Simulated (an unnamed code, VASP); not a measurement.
**Bi2Se3: VASP beside the unnamed code**

INCAR

```
ALGO = Normal
EDIFF = 1E-7
ENCUT = 520
GGA = PE
ISIF = 2
ISMEAR = 0
LASPH = True
LCHARG = False
LREAL = False
LWAVE = False
NBANDS = 32
NELM = 60
PREC = Accurate
SIGMA = 0.02
```

Contents of KPOINTS:

```
k-points
0
Gamma
  6 6 6
```

Contents of POSCAR:

```
Bi2Se3
1.0
    2.0107992367      1.0693526603     10.0945654659
   -2.0107992367      1.0693526603     10.0945654659
    0.0000000000     -2.6088456019     10.1507962130
Bi Se
2 3
Direct
    0.3980479346      0.3980479346      0.3978499423
    0.6019520654      0.6019520654      0.6021500577
    0.0000000000      0.0000000000      0.0000000000
    0.2143795059      0.2143795059      0.2200383961
    0.7856204941      0.7856204941      0.7799616039
```

Input for the unnamed code:

```yaml
crystal:
  lattice:
    - [2.0107992367, 1.0693526603, 10.0945654659]
    - [-2.0107992367, 1.0693526603, 10.0945654659]
    - [0.0, -2.6088456019, 10.150796213]
  atoms:
    - { symbol: Bi, position: [0.3980479346, 0.3980479346, 0.3978499423] }
    - { symbol: Bi, position: [0.6019520654, 0.6019520654, 0.6021500577] }
    - { symbol: Se, position: [0.0, 0.0, 0.0] }
    - { symbol: Se, position: [0.2143795059, 0.2143795059, 0.2200383961] }
    - { symbol: Se, position: [0.7856204941, 0.7856204941, 0.7799616039] }
basis:
  ecutwfc: 420
kpoints:
  mp_grid: { grid: [6, 6, 6] }
  band_path: { path: [VBM, CBM], npoints: 2 }
hamiltonian:
  xc: pbe
scf:
  occupations: { method: gaussian, width: 0.02 }
output:
  forces: true
  stress: true
  eigenvalues: true
checkpoint:
  read: start.run
  write: ck
  compress: false
  write_wavefunctions: false
  write_every: 100000
```

Alike in both runs: task single point; functional PBE; k mesh 6 × 6 × 6; occupations gaussian, width 0.02 eV; no spin polarisation.

|  | VASP | unnamed code |
| --- | --- | --- |
| version | VASP 6.6.1 | unnamed code |
| potentials or method | VASP PAW PBE potentials, release 64 (Bi_d, Se) | scalar-relativistic, plane waves, PAW |
| plane-wave cutoff (eV) | 520 | 420 |
| valence electrons in the cell | 48 | 78 |

|  | VASP | unnamed code | unnamed code less VASP |
| --- | --- | --- | --- |
| gap on the k mesh at the Fermi level (eV) | 0.48 | 0.48 | +0.001 |
| least direct gap on the mesh (eV) | 0.48 | 0.48 | +0.001 |
| pressure (GPa) | 1.1 | 1.1 | -0.02 |
| traceless stress, the component that is largest in VASP (GPa) | 1.66 | 1.67 | +0.003 |
| rms of the force components (eV/Å) | 0.006 | 0.001 | -0.0055 |

Atom by atom the forces differ by 0.006 eV/Å (rms over components). The functional is the same, so the differences come from potentials, cutoffs and numerics. VASP's potentials hold 48 valence electrons a cell and the unnamed code's 78, so a difference there can come from the potentials and not from the codes.

Neither program's run includes spin-orbit coupling.

Run times:

|  | VASP | unnamed code |
| --- | --- | --- |
| wall time | not given | 40 s |
| run on | 1 core | 1 thread |
| processor | virtual AMD Turin | Intel Xeon 6975P-C (Granite Rapids) |
| launch command | `mpirun -np 1 vasp_std > vasp.out` | `dft run input.yaml --threads 1 --pin off --max-ram 2560MiB --backend cpu --events-out ev --progress --plain --runs-dir out` |

Each run was timed once on a host shared with other jobs, which can slow it. A time includes anything else that the run computed. The unnamed code was a development build. These times show the scale of the cost.
